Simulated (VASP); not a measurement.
Write the native input for VASP 6.6.1 that does the following.

```yaml
Task: single point
Functional: PBE
Potentials_or_basis: VASP PAW PBE potentials, release 64 (Mg, H, Mo_sv)
Cutoff: 520 eV
k_mesh: 6 × 6 × 4
Occupations: gaussian, width 0.1 eV
Spin: no spin polarisation
Dipole_correction: no
Further_INCAR_settings: ALGO = Normal; EDIFF = 1e-07; NBANDS = 19
```

The structure of MgMoH4 lies in POSCAR:

```
MgMoH4
1.0
    3.1843089308      0.0000000000      0.0000000000
    0.0000000000      3.1843089308      0.0000000000
    0.0000000000      0.0000000000      4.5347099414
Mg H Mo
1 4 1
Direct
    0.5000000000      0.5000000000      0.5000000000
    0.5000000000      0.0000000000      0.2254963085
    0.0000000000      0.5000000000      0.7745036915
    0.5000000000      0.0000000000      0.7745036915
    0.0000000000      0.5000000000      0.2254963085
    0.0000000000      0.0000000000      0.0000000000
```

One way to write it, as run:

INCAR

```
SYSTEM = MgMoH4
  PREC = Accurate
  ENCUT = 520
  EDIFF = 1E-7
  ISMEAR = 0
  SIGMA = 0.1
  LREAL = .False.
  LASPH = .True.
  NELM = 100
  ALGO = Normal
  ISIF = 2
  LWAVE = .False.
  LCHARG = .False.
  GGA = PE
  NBANDS = 19
```

KPOINTS

```
Automatic mesh
0
Gamma
  6 6 4
  0 0 0
```

Potentials or basis: VASP PAW PBE potentials, release 64 (Mg, H, Mo_sv).

Run with:

```console
$ cat potpaw_PBE.64/Mg/POTCAR potpaw_PBE.64/H/POTCAR potpaw_PBE.64/Mo_sv/POTCAR > POTCAR
$ mpirun -np 1 vasp_std > vasp.out
```

It gave:

```
Pressure               : -0.2 GPa
Largest force          : 0.011 eV/Å
Band gap on the k mesh : zero (bands 10 and 11 overlap by 0.66 eV)
```

It took 17 s on 1 thread of Intel(R) Xeon(R) Platinum 8488C (Sapphire Rapids), on a shared host, peak memory 0.17 GiB.
